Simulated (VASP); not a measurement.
Here is a VASP 6.6.1 calculation.

INCAR

```
PREC = Accurate
ENCUT = 500
EDIFF = 1E-7
ISMEAR = 0
SIGMA = 0.1
LREAL = False
LASPH = True
NELM = 120
ALGO = Normal
ISIF = 3
LWAVE = False
LCHARG = False
GGA = PE
IBRION = 2
NSW = 100
EDIFFG = -0.01
GGA_COMPAT = False
NELMIN = 4
```

File KPOINTS:

```
Automatic mesh
0
Gamma
  16 16 16
```

File POSCAR:

```
AlGa
1.0
    0.0000000000      2.9556465083      2.9556465083
    2.9556465083      0.0000000000      2.9556465083
    2.9556465083      2.9556465083      0.0000000000
Al Ga
1 1
Direct
    0.7500000000      0.7500000000      0.7500000000
    0.0000000000      0.0000000000      0.0000000000
```

Potentials or basis: VASP PAW PBE potentials, release 64 (Al, Ga_d).

Command:

```sh
$ cat potpaw_PBE.64/Al/POTCAR potpaw_PBE.64/Ga_d/POTCAR > POTCAR
$ mpirun -np 1 vasp_std > vasp.out
```

Problem. Estimate the relaxed cell.

Solution. a = 4.184 Å, b = 4.184 Å, c = 4.184 Å, α = 60.00°, β = 60.00°, γ = 60.00°.

Problem. What does it give for the band gap on the k mesh?

Solution. Zero (bands 8 and 9 overlap by 3.76 eV).

Problem. What does it give for the space group after relaxing (to 0.1 Å)?

Solution. F-43m (No. 216).

Final structure:
```
Al Ga
1.0
     0.00000    2.95846    2.95846
     2.95846    0.00000    2.95846
     2.95846    2.95846    0.00000
Al Ga
1 1
Direct
  0.75000 0.75000 0.75000
  0.00000 0.00000 0.00000
```

Time and hardware: the PBE cell relaxation behind this (2 atoms in its input) needed 4 min of wall time on one MPI rank of Intel Xeon 8481C. The host was shared, so the time is rough.
